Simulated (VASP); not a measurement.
Set up this calculation in VASP 6.6.1, as the native input.

* Task: single point
* Functional: PBE
* Potentials or basis: VASP PAW PBE potentials, release 64 (Zr_sv, N)
* Cutoff: 520 eV
* k mesh: 8 × 8 × 1
* Occupations: methfessel-paxton, width 0.1 eV
* Spin: no spin polarisation
* Dipole correction: yes
* Further INCAR settings: ALGO = Normal; EDIFF = 1e-06; NBANDS = 92; NELMDL = -8

The structure of ZrN lies in POSCAR:

```
ZrN
1.0
    3.2492474845      0.0000000000      0.0000000000
    0.0000000000      3.2492474845      0.0000000000
    0.0000000000      0.0000000000     32.3805195669
Zr N
9 9
Direct
    0.0000000000      0.0000000000      0.2207368408
    0.5000000000      0.5000000000      0.2888417278
    0.0000000000      0.0000000000      0.3576993356
    0.5000000000      0.5000000000      0.4298573727
    0.0000000000      0.0000000000      0.5000000108
    0.5000000000      0.5000000000      0.5701426422
    0.0000000000      0.0000000000      0.6423006546
    0.5000000000      0.5000000000      0.7111582720
    0.0000000000      0.0000000000      0.7792631483
    0.5000000000      0.5000000000      0.2153762507
    0.0000000000      0.0000000000      0.2867078876
    0.5000000000      0.5000000000      0.3597333896
    0.0000000000      0.0000000000      0.4285008307
    0.5000000000      0.5000000000      0.4999999894
    0.0000000000      0.0000000000      0.5714991975
    0.5000000000      0.5000000000      0.6402666164
    0.0000000000      0.0000000000      0.7132921211
    0.5000000000      0.5000000000      0.7846237122
```

The input as run:

INCAR

```
SYSTEM = ZrN
PREC = Accurate
ENCUT = 520
EDIFF = 1E-6
ISMEAR = 1
SIGMA = 0.1
LREAL = .FALSE.
LASPH = .TRUE.
NELM = 120
ALGO = Normal
ISIF = 2
LWAVE = .FALSE.
LCHARG = .FALSE.
LDIPOL = .TRUE.
IDIPOL = 3
DIPOL = 0.5 0.5 0.500
GGA = PE
NBANDS = 92
GGA_COMPAT = .FALSE.
NELMDL = -8
```

KPOINTS

```
regular mesh
0
G
  8 8 1
  0 0 0
```

Potentials or basis: VASP PAW PBE potentials, release 64 (Zr_sv, N).

Command:

```bash
$ cat potpaw_PBE.64/Zr_sv/POTCAR potpaw_PBE.64/N/POTCAR > POTCAR
$ mpirun -np 1 vasp_std > vasp.out
```

It gave:

| Item | Value |
| --- | --- |
| Largest force | 0.038 eV/Å |
| Band gap on the k mesh | zero (an odd number of electrons rules out a gap without spin polarisation) |

Caveat: an odd number of electrons without spin polarisation forces a metal; a magnetic or distorted state may lie lower.

Wall time 31 min on 1 thread of Oxide Virtual Turin-like Processor (shared host), peak memory 0.52 GiB.
